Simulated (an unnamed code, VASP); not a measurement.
**CsBaPt3 in VASP and in the unnamed code**

```
Cs Ba Pt
1.0
     7.07189    0.00000    0.00000
    -3.53594    6.12443    0.00000
     0.00000    0.00000    6.04188
Cs Ba Pt
2 2 6
Direct
  0.33333 0.66667 0.75000
  0.66667 0.33333 0.25000
  0.00000 0.00000 0.50000
  0.00000 0.00000 0.00000
  0.14600 0.29200 0.25000
  0.85400 0.14600 0.75000
  0.85400 0.70800 0.75000
  0.14600 0.85400 0.25000
  0.70800 0.85400 0.25000
  0.29200 0.14600 0.75000
```

Alike in both runs: task single point; functional PBE; k mesh 3 × 3 × 4; occupations gaussian, width 0.1 eV; no spin polarisation.

|  | VASP | unnamed code |
| --- | --- | --- |
| version | VASP 6.6.1 | unnamed code |
| potentials or method | VASP PAW PBE potentials, release 64 (Cs_sv, Ba_sv, Pt) | scalar-relativistic, plane waves, PAW |
| plane-wave cutoff (eV) | 520 | 420 |
| valence electrons in the cell | 98 | 146 |

|  | VASP | unnamed code | unnamed code less VASP |
| --- | --- | --- | --- |
| gap on the k mesh at the Fermi level (eV) | none | none | - |
| rms of the force components (eV/Å) | 5.413 | 4.123 | -1.2904 |

Atom by atom the forces differ by 1.290 eV/Å (rms over components). A gap of «none» marks a metal or a gap that the smearing closes. With one functional, cell and mesh, what is left measures potentials, basis and numerics. VASP's potentials hold 98 valence electrons a cell and the unnamed code's 146, so a difference there can come from the potentials and not from the codes.

Spin-orbit coupling is off throughout.

How long it took:

- unnamed code: 17 s of wall time on 1 thread of an Arm Neoverse V1, started by `dft run input.yaml --threads 1 --pin off --max-ram 2560MiB --backend cpu --events-out ev --progress --plain --runs-dir out`.

Each time is that of a single run on a shared host, so it is rough. A run may also have computed things that aren't shown. The unnamed code was a development build. These times show the scale of the cost.
